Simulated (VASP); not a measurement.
A run of VASP 6.6.1:

The input INCAR:

```
SYSTEM = Rh
PREC = Accurate ; ENCUT = 500
EDIFF = 1E-6 ; ISMEAR = 0
SIGMA = 0.15 ; LREAL = .FALSE.
LASPH = .TRUE. ; NELM = 120
ALGO = Normal ; ISIF = 2
LWAVE = .FALSE. ; LCHARG = .TRUE.
GGA = PS ; LELF = .TRUE.
LVHAR = .TRUE. ; NBANDS = 22
GGA_COMPAT = .FALSE.
```

The input KPOINTS:

```
Automatic mesh
0
G
  18 18 10
  0 0 0
```

Contents of POSCAR:

```
Rh
1.0
    2.6888395124      0.0000000000      0.0000000000
   -1.3444197562      2.3286033244      0.0000000000
    0.0000000000      0.0000000000      4.3293548531
Rh
2
Direct
    0.6666666667      0.3333333333      0.7500000000
    0.3333333333      0.6666666667      0.2500000000
```

Potentials or basis: VASP PAW PBE potentials, release 64 (Rh_pv).

Launch:

```sh
$ cat potpaw_PBE.64/Rh_pv/POTCAR > POTCAR
$ mpirun -np 1 vasp_std > vasp.out
```

Hardware: 1 thread of Intel Xeon 8481C, with other jobs on the host.

Question: How long does it take, and how much memory?

Answer: Wall time 42 s on 1 thread of Intel Xeon 8481C, on a shared host, peak memory 0.21 GiB. Counts: scf iterations 11, k points 222.
